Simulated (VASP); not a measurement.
# Hf4C (I4/mmm) in VASP: a series of runs

The runs below take Hf4C through single point, with PBE.

All numbers are computed with VASP 6.6.1; they aren't measurements. Logs are shortened: lines on timing, memory, paths and dates and some standing lists are left out, and cuts for length are marked.

### Step 1. The cell of the first run

Symmetry: I4/mmm, No. 139, tetragonal system. Conventional cell: a = 4.559 Å, b = 4.559 Å, c = 9.280 Å, α = 90.00°, β = 90.00°, γ = 90.00°. Hf (site symmetry 4mm) has 1 C at 2.23 Å within 2.9 Å. Within 3.0 Å of Hf (site symmetry mmm) lie 2 C at 2.28 Å. C (site symmetry 4/mmm) has 6 Hf at 2.23 to 2.28 Å within 2.9 Å.

### Step 2. Single point, PBE

INCAR

```
ALGO     = Normal         # electronic algorithm
EDIFF    = 1E-7           # SCF threshold, eV
ENCUT    = 520            # plane-wave cutoff, eV
GGA      = PE             # functional
ISIF     = 2              # what is computed and relaxed
ISMEAR   = 0              # smearing method
LASPH    = T              # aspherical terms in the spheres
LCHARG   = F              # write CHGCAR
LREAL    = F              # projectors in reciprocal space
LWAVE    = F              # write WAVECAR
NBANDS   = 30             # bands
NELM     = 80             # most SCF steps
PREC     = Accurate       # precision mode
SIGMA    = 0.2            # smearing width, eV
```

KPOINTS

```
k-points
0
Gamma
  5 5 5
```

POSCAR

```
Hf4C
1.0
   -2.2794642617      2.2794642617      4.6402420923
    2.2794642617     -2.2794642617      4.6402420923
    2.2794642617      2.2794642617     -4.6402420923
Hf C
4 1
Direct
    0.7601292343      0.7601292343      0.0000000000
    0.5000000000      0.0000000000      0.5000000000
    0.0000000000      0.5000000000      0.5000000000
    0.2398707657      0.2398707657      0.0000000000
    0.0000000000      0.0000000000      0.0000000000
```

Potentials or basis: VASP PAW PBE potentials, release 64 (Hf_pv, C).

The run is started by

```sh
$ cat potpaw_PBE.64/Hf_pv/POTCAR potpaw_PBE.64/C/POTCAR > POTCAR
$ mpirun -np 1 vasp_std > vasp.out
```

OUTCAR:

```text
EDIFF = 1E-7
   ENCUT = 520
   GGA = PE
   ISIF = 2
   ISMEAR = 0
   LASPH = T
   LREAL = F
   NELM = 80
   PREC = Accurate

 ion  position               nearest neighbor table
   1  0.760  0.760  0.000-   5 2.23   3 3.19   2 3.19   2 3.19   3 3.19   4 3.23   4 3.23   4 3.23
                             4 3.23   2 3.32   2 3.32   3 3.32   3 3.32
   2  0.500  0.000  0.500-   5 2.28   5 2.28   4 3.19   4 3.19   1 3.19   1 3.19   3 3.22   3 3.22
                             3 3.22   3 3.22   1 3.32   4 3.32   1 3.32   4 3.32
   3  0.000  0.500  0.500-   5 2.28   5 2.28   4 3.19   4 3.19   1 3.19   1 3.19   2 3.22   2 3.22
                             2 3.22   2 3.22   4 3.32   1 3.32   4 3.32   1 3.32
   4  0.240  0.240  0.000-   5 2.23   3 3.19   2 3.19   3 3.19   2 3.19   1 3.23   1 3.23   1 3.23
                             1 3.23   2 3.32   3 3.32   3 3.32   2 3.32
   5  0.000  0.000  0.000-   1 2.23   4 2.23   3 2.28   2 2.28   3 2.28   2 2.28

  LATTYP: Found a body centered tetragonal cell.
 ALAT       =     4.5589285234
 C/A-ratio  =     2.0356722280

  Lattice vectors:

 A1 = (  -2.2794642617,   2.2794642617,   4.6402420923)
 A2 = (   2.2794642617,  -2.2794642617,   4.6402420923)
 A3 = (   2.2794642617,   2.2794642617,  -4.6402420923)

Analysis of symmetry for initial positions (statically):
=====================================================================
 Subroutine PRICEL returns:
 Original cell was already a primitive cell.

 Routine SETGRP: Setting up the symmetry group for a
 body centered tetragonal supercell.

 Subroutine GETGRP returns: Found 16 space group operations
 (whereof 16 operations were pure point group operations)
 out of a pool of 16 trial point group operations.

The static configuration has the point symmetry D_4h.

Analysis of symmetry for dynamics (positions and initial velocities):
=====================================================================
 Subroutine PRICEL returns:
 Original cell was already a primitive cell.

 Routine SETGRP: Setting up the symmetry group for a
 body centered tetragonal supercell.

 Subroutine GETGRP returns: Found 16 space group operations
 (whereof 16 operations were pure point group operations)
 out of a pool of 16 trial point group operations.

The dynamic configuration has the point symmetry D_4h.

 Subroutine INISYM returns: Found 16 space group operations
 (whereof 16 operations are pure point group operations),
 and found     1 'primitive' translations

----------------------------------------------------------------------------------------

                                     Primitive cell

  volume of cell :      96.4420

  direct lattice vectors                    reciprocal lattice vectors
    -2.279464262  2.279464262  4.640242092     0.000000000  0.219349787  0.107752999
     2.279464262 -2.279464262  4.640242092     0.219349787  0.000000000  0.107752999
     2.279464262  2.279464262 -4.640242092     0.219349787  0.219349787  0.000000000

  length of vectors
     5.650111620  5.650111620  5.650111620     0.244387065  0.244387065  0.310207444

  position of ions in fractional coordinates (direct lattice)
     0.760129234  0.760129234  0.000000000
     0.500000000  0.000000000  0.500000000
     0.000000000  0.500000000  0.500000000
     0.239870766  0.239870766  0.000000000
     0.000000000  0.000000000  0.000000000

  ion indices of the primitive-cell ions
   primitive index   ion index
                 1           1
                 2           2
                 3           3
                 4           4
                 5           5

----------------------------------------------------------------------------------------

 KPOINTS: k-points

Automatic generation of k-mesh.
 Grid dimensions read from file:
 generate k-points for:    5    5    5

 Generating k-lattice:

  Cartesian coordinates                     Fractional coordinates (reciprocal lattice)
     0.000000000  0.043869957  0.021550600     0.200000000  0.000000000  0.000000000
     0.043869957  0.000000000  0.021550600     0.000000000  0.200000000  0.000000000
     0.043869957  0.043869957  0.000000000     0.000000000  0.000000000  0.200000000

  Length of vectors
     0.048877413  0.048877413  0.062041489

  Shift w.r.t. Gamma in fractional coordinates (k-lattice)
     0.000000000  0.000000000  0.000000000

 Subroutine IBZKPT returns following result:
 ===========================================

 Found     18 irreducible k-points:

 Following reciprocal coordinates:
            Coordinates               Weight
  0.000000  0.000000  0.000000      1.000000
  0.200000  0.000000  0.000000      8.000000
  0.400000 -0.000000  0.000000      8.000000
  0.200000  0.200000  0.000000      8.000000
  0.400000  0.200000 -0.000000     16.000000
 -0.400000  0.200000 -0.000000     16.000000
[... 10 lines left out ...]
 -0.400000  0.400000  0.400000      4.000000
 -0.400000 -0.400000  0.400000      2.000000
   k-points           NKPTS =     18   k-points in BZ     NKDIM =     18   number of bands    NBANDS=     30
   number of dos      NEDOS =    301   number of ions     NIONS =      5
   total plane-waves  NPLWV =  74088
   dimension x,y,z NGX =    42 NGY =   42 NGZ =   42
   dimension x,y,z NGXF=    84 NGYF=   84 NGZF=   84
   ions per type =               4   1
   NGX,Y,Z   is equivalent  to a cutoff of  12.36, 12.36, 12.36 a.u.
   NGXF,Y,Z  is equivalent  to a cutoff of  24.72, 24.72, 24.72 a.u.
 SYSTEM =  unknown system
   PREC   = accura    normal or accurate (medium, high low for compatibility)
   ISTART =      0    job   : 0-new  1-cont  2-samecut
   ICHARG =      2    charge: 1-file 2-atom 10-const
   ISPIN  =      1    spin polarized calculation?
   LNONCOLLINEAR =      F non collinear calculations
   LSORBIT =      F    spin-orbit coupling
   LASPH  =      T    aspherical Exc in radial PAW
   ENCUT  =  520.0 eV  38.22 Ry    6.18 a.u.  10.51 10.51 10.51*2*pi/ulx,y,z
   NELM   =     80;   NELMIN=  2; NELMDL= -5     # of ELM steps
   EDIFF  = 0.1E-06   stopping-criterion for ELM
   LREAL  =      F    real-space projection
   EDIFFG = 0.1E-05   stopping-criterion for IOM
   NSW    =      0    number of steps for IOM
   IBRION =     -1    ionic relax: 0-MD 1-quasi-New 2-CG
   NFREE  =      0    steps in history (QN), initial steepest desc. (CG)
   ISIF   =      2    stress and relaxation
   ISYM   =      2    0-nonsym 1-usesym 2-fastsym
   POTIM  = 0.5000    time-step for ionic-motion
   TEBEG  =    0.0;   TEEND  =   0.0 temperature during run
   PSTRESS=    0.0 pullay stress
   NELECT =      44.0000    total number of electrons
   NUPDOWN=      -1.0000    fix difference up-down
   EMIN   =  10.00;   EMAX   =-10.00  energy-range for DOS
   EFERMI =   0.00;   METHOD = LEGACY
   ISMEAR =     0;   SIGMA  =   0.20  broadening in eV -4-tet -1-fermi 0-gaus
   EFERMI_NEDOS =   21; number of points for ismear=-14 and -15
   IALGO  =     38    algorithm
   IMIX   =      4    mixing-type and parameters
     AMIX     =   0.40;   BMIX     =  1.00
     AMIX_MAG =   1.60;   BMIX_MAG =  1.00
  volume/ion in A,a.u.               =      19.29       130.16
  Fermi-wavevector in a.u.,A,eV,Ry     =   1.260290  2.381602 21.610537  1.588330
  Thomas-Fermi vector in A             =   2.393807
   LORBIT       =      0    0 simple, 1 ext, 2 COOP (PROOUT), +10 PAW based schemes
   GGA     = PE    functional components
   LHFCALC =     F    Hartree Fock is set to
   AEXX    =    0.0000 exact exchange contribution
   IVDW    =     0    specifies the selected vdW correction
   LEPSILON=     F    determine dielectric tensor
   LRPA    =     F    only Hartree local field effects (RPA)
 non-spin polarized calculation
 Gauss-broadening in eV      SIGMA  =   0.20
  energy-cutoff  :      520.00
  volume of cell :       96.44
 maximum number of plane-waves:      2621
 NGX is ok and might be reduce to    42
   NGX = 21   NGY = 21   NGZ = 21

 number of electron      44.0000003 magnetization

 Free energy of the ion-electron system (eV)
  ---------------------------------------------------
  ext. energy  EPLUGINS =         0.00000000
  ---------------------------------------------------
  free energy    TOTEN  =       -50.49462015 eV

  energy without entropy =      -50.38484580  energy(sigma->0) =      -50.43973298

 E-fermi :   4.6544     XC(G=0): -11.3201

 val. band max:        4.6480958842   @ k =  -0.2000   0.2000   0.2000
 cond. band min:       4.6777541146   @ k =  -0.2000   0.4000   0.2000
 fundamental gap:      0.0296582304
 Fermi energy:         4.6543996507

 k-point     1 :       0.0000    0.0000    0.0000
  band No.  band energies     occupation
      1     -25.9046      2.00000
      2     -25.7373      2.00000
      3     -25.7373      2.00000
      4     -25.7167      2.00000
      5     -25.7167      2.00000
      6     -25.5490      2.00000
[... 22 lines left out ...]
     29       7.4442      0.00000
     30       8.4234      0.00000

 k-point     2 :       0.2000    0.0000    0.0000
  band No.  band energies     occupation
      1     -25.8637      2.00000
      2     -25.7908      2.00000
      3     -25.7520      2.00000
      4     -25.7186      2.00000
      5     -25.6425      2.00000
      6     -25.5496      2.00000
[... 22 lines left out ...]
     29       7.8174      0.00000
     30       8.5143      0.00000

 k-point     3 :       0.4000   -0.0000    0.0000
  band No.  band energies     occupation
      1     -25.7979      2.00000
      2     -25.7588      2.00000
      3     -25.7402      2.00000
      4     -25.7118      2.00000
      5     -25.6279      2.00000
      6     -25.5934      2.00000
[... 22 lines left out ...]
     29       7.8479      0.00000
     30       7.8776      0.00000

 k-point     4 :       0.2000    0.2000    0.0000
  band No.  band energies     occupation
      1     -25.8424      2.00000
      2     -25.8353      2.00000
      3     -25.8240      2.00000
      4     -25.6008      2.00000
      5     -25.5846      2.00000
      6     -25.5801      2.00000
[... 22 lines left out ...]
     29       8.0922      0.00000
     30       8.5415      0.00000

 k-point     5 :       0.4000    0.2000   -0.0000
  band No.  band energies     occupation
      1     -25.8657      2.00000
      2     -25.8187      2.00000
      3     -25.7885      2.00000
      4     -25.7322      2.00000
      5     -25.6026      2.00000
      6     -25.5534      2.00000
[... 22 lines left out ...]
     29       7.9316      0.00000
     30       8.7218      0.00000
[... 328 lines left out ...]
     29       8.2303      0.00000
     30       8.9200      0.00000

 k-point    16 :      -0.2000   -0.2000    0.2000
  band No.  band energies     occupation
      1     -25.8527      2.00000
      2     -25.8329      2.00000
      3     -25.8329      2.00000
      4     -25.6203      2.00000
      5     -25.6203      2.00000
      6     -25.5467      2.00000
[... 22 lines left out ...]
     29       7.9554      0.00000
     30       8.1398      0.00000

 k-point    17 :      -0.4000    0.4000    0.4000
  band No.  band energies     occupation
      1     -25.8694      2.00000
      2     -25.8533      2.00000
      3     -25.6862      2.00000
      4     -25.6499      2.00000
      5     -25.5712      2.00000
      6     -25.5508      2.00000
[... 22 lines left out ...]
     29       9.0346      0.00000
     30       9.1656      0.00000

 k-point    18 :      -0.4000   -0.4000    0.4000
  band No.  band energies     occupation
      1     -25.8969      2.00000
      2     -25.8969      2.00000
      3     -25.7151      2.00000
      4     -25.5580      2.00000
      5     -25.5580      2.00000
      6     -25.5429      2.00000
[... 22 lines left out ...]
     29       8.8646      0.00000
     30       9.0690      0.00000

------------------------ aborting loop because EDIFF is reached ----------------------------------------

  FORCE on cell =-STRESS in cart. coord.  units (eV):
  Direction    XX          YY          ZZ          XY          YZ          ZX
  --------------------------------------------------------------------------------------
  -------------------------------------------------------------------------------------
  Total       -0.3931165     -0.3931165     -0.2921123      0.0000000      0.0000000     -0.0000000
  in kB       -6.5307888     -6.5307888     -4.8528205      0.0000000      0.0000000     -0.0000000
  external PRESSURE =      -5.9714660 kB  Pullay stress =       0.0000000 kB

 VOLUME and BASIS-vectors are now :
 -----------------------------------------------------------------------------
  energy-cutoff  :      520.00
  volume of cell :       96.44
      direct lattice vectors                 reciprocal lattice vectors
    -2.279464262  2.279464262  4.640242092     0.000000000  0.219349787  0.107752999
     2.279464262 -2.279464262  4.640242092     0.219349787  0.000000000  0.107752999
     2.279464262  2.279464262 -4.640242092     0.219349787  0.219349787  0.000000000

 POSITION                                       TOTAL-FORCE (eV/Angst)
 -----------------------------------------------------------------------------------
      0.00000      0.00000      7.05437         0.000000      0.000000      0.016406
      0.00000      2.27946      0.00000        -0.000000     -0.000000     -0.000000
      2.27946      0.00000      0.00000        -0.000000     -0.000000     -0.000000
      0.00000      0.00000      2.22612         0.000000      0.000000     -0.016406
      0.00000      0.00000      0.00000        -0.000000     -0.000000      0.000000
 -----------------------------------------------------------------------------------
    total drift:                               -0.000000     -0.000000      0.000000

  FREE ENERGIE OF THE ION-ELECTRON SYSTEM (eV)
  ---------------------------------------------------
  free  energy   TOTEN  =       -50.4946201537 eV

  energy  without entropy=      -50.3848458049  energy(sigma->0) =      -50.43973298
```

Run time: 83 s. Hardware: 1 thread of Intel Xeon Platinum 8488C (Sapphire Rapids), shared host; peak memory 0.27 GiB.

Results:

```
Free energy            : -50.4946 eV
Pressure               : -0.6 GPa
Largest force          : 0.016 eV/Å
Band gap on the k mesh : zero (band 22 reaches 4.89 eV, above the bottom of band 23 at 4.58 eV)
```

Forces in eV/Å, atoms in the order of the input:
```
Hf   0.000  0.000  0.016
Hf   0.000  0.000  0.000
Hf   0.000  0.000  0.000
Hf   0.000  0.000 -0.016
C    0.000  0.000  0.000
```

Caveat: the k points lie up to 0.39 Å⁻¹ apart; spin-orbit coupling is left out, which moves the levels of the heavy elements.

### Step 3. Single point, PBE

INCAR

```
PREC = Accurate ; ENCUT = 600
EDIFF = 1E-6 ; ISMEAR = 0
SIGMA = 0.2 ; LREAL = F
LASPH = T ; NELM = 120
ALGO = Normal ; ISIF = 2
LWAVE = F ; LCHARG = F
GGA = PE ; NBANDS = 30
GGA_COMPAT = F
```

KPOINTS

```
regular mesh
0
Gamma
  5 5 5
```

POSCAR

```
Hf4C
1.0
   -2.2845554839      2.2845554839      4.6225691522
    2.2845554839     -2.2845554839      4.6225691522
    2.2845554839      2.2845554839     -4.6225691522
Hf C
4 1
Direct
    0.2405682625      0.2405682625      0.0000000000
    0.7594317375      0.7594317375      0.0000000000
    0.5000000000      0.0000000000      0.5000000000
    0.0000000000      0.5000000000      0.5000000000
    0.0000000000      0.0000000000      0.0000000000
```

Potentials or basis: VASP PAW PBE potentials, release 64 (Hf_pv, C).

The run is started by

```sh
$ cat potpaw_PBE.64/Hf_pv/POTCAR potpaw_PBE.64/C/POTCAR > POTCAR
$ mpirun -np 1 vasp_std > vasp.out
```

It took 37 s on 1 thread of Intel Xeon 6975P-C (Granite Rapids), shared host; peak memory 0.34 GiB.

The run converged. Its results:

| Quantity | Value |
| --- | --- |
| Free energy | -50.4948 eV |
| Pressure | -0.8 GPa |
| Largest force | 0.052 eV/Å |
| Band gap on the k mesh | zero (band 22 reaches 4.88 eV, above the bottom of band 23 at 4.58 eV) |

Forces in eV/Å, atoms in the order of the input:
```
Hf   0.000  0.000 -0.052
Hf   0.000  0.000  0.052
Hf   0.000  0.000  0.000
Hf   0.000  0.000  0.000
C    0.000  0.000  0.000
```

Stress tensor (GPa, compression positive):
```
-1.05  0.00  0.00
 0.00 -1.05  0.00
 0.00  0.00 -0.40
```

Levels at points of the mesh, in eV from the Fermi level:
| k point | band 20 | band 21 | band 22 | band 23 | band 24 | band 25 |
| --- | --- | --- | --- | --- | --- | --- |
| (0.00, 0.00, 0.00) | -1.44 | -0.29 | -0.29 | 1.43 | 1.49 | 1.49 |

Caveat: the k points lie up to 0.39 Å⁻¹ apart; spin-orbit coupling is left out, which moves the levels of the heavy elements.

### Step 4. Single point, PBE

This run uses another cell than the first one, of 20.52 Å³/atom, 1.064 times its volume.

INCAR

```
SYSTEM = Hf4C
PREC = Accurate
ENCUT = 600
EDIFF = 1E-6
ISMEAR = 0
SIGMA = 0.2
LREAL = .FALSE.
LASPH = .TRUE.
NELM = 120
ALGO = Normal
ISIF = 2
LWAVE = .FALSE.
LCHARG = .TRUE.
GGA = PE
LELF = .TRUE.
LVHAR = .TRUE.
NBANDS = 30
GGA_COMPAT = .FALSE.
```

KPOINTS

```
Automatic mesh
0
G
  5 5 5
  0 0 0
```

POSCAR

```
Hf4C
1.0
   -1.7968691904      1.7968691904      7.9459749791
    1.7968691904     -1.7968691904      7.9459749791
    1.7968691904      1.7968691904     -7.9459749791
Hf C
4 1
Direct
    0.7500000000      0.2500000000      0.5000000000
    0.4159916798      0.4159916798      0.0000000000
    0.5840083202      0.5840083202      0.0000000000
    0.2500000000      0.7500000000      0.5000000000
    0.0000000000      0.0000000000      0.0000000000
```

The run is started by

```sh
$ cat potpaw_PBE.64/Hf_pv/POTCAR potpaw_PBE.64/C/POTCAR > POTCAR
$ mpirun -np 1 vasp_std > vasp.out
```

Wall time 3 min (1 thread of Intel Xeon 6975P-C (Granite Rapids), shared host); peak memory 0.67 GiB.

It converged, with:

| Item | Value |
| --- | --- |
| Free energy | -41.7402 eV |
| Pressure | -0.8 GPa |
| Largest force | 0.061 eV/Å |
| Band gap on the k mesh | zero (band 22 reaches 4.54 eV, above the bottom of band 23 at 3.83 eV) |

Forces in eV/Å, atoms in the order of the input:
```
Hf   0.000  0.000  0.000
Hf   0.000  0.000  0.061
Hf   0.000  0.000 -0.061
Hf   0.000  0.000  0.000
C    0.000  0.000  0.000
```

Stress tensor (GPa, compression positive):
```
-0.90  0.00  0.00
 0.00 -0.90  0.00
 0.00  0.00 -0.63
```

Levels at points of the mesh, in eV from the Fermi level:
| k point | band 18 | band 19 | band 20 | band 21 | band 22 | band 23 | band 24 | band 25 | band 26 | band 27 |
| --- | --- | --- | --- | --- | --- | --- | --- | --- | --- | --- |
| (0.00, 0.00, 0.00) | -1.97 | -1.28 | -1.28 | -0.73 | -0.44 | -0.20 | 0.01 | 0.01 | 0.68 | 3.10 |

Caveat: the k points lie up to 0.49 Å⁻¹ apart; spin-orbit coupling is left out, which moves the levels of the heavy elements.

### Step 5. Summary

| cell | cutoff (eV) | gap on the mesh (eV) | pressure (GPa) | largest force (eV/Å) |
| --- | --- | --- | --- | --- |
| a = 5.650 Å, angles 132.4, 132.4, 69.6°, 5 atoms | 520 | none | -0.6 | 0.02 |
| a = 5.640 Å, angles 132.2, 132.2, 69.9°, 5 atoms | 600 | none | -0.8 | 0.05 |
| a = 8.342 Å, angles 155.1, 155.1, 35.5°, 5 atoms | 600 | none | -0.8 | 0.06 |

Alike in all rows: task single point; level PBE; potentials or basis VASP PAW PBE potentials, release 64 (Hf_pv, C); no spin polarisation; k mesh 5 × 5 × 5; smearing gaussian 0.2 eV.

Caveats: all runs use coarse meshes; spin-orbit coupling is left out, which moves the levels of the heavy elements.

Total energies depend on the potentials used, so only differences within one code and one set of settings carry meaning.
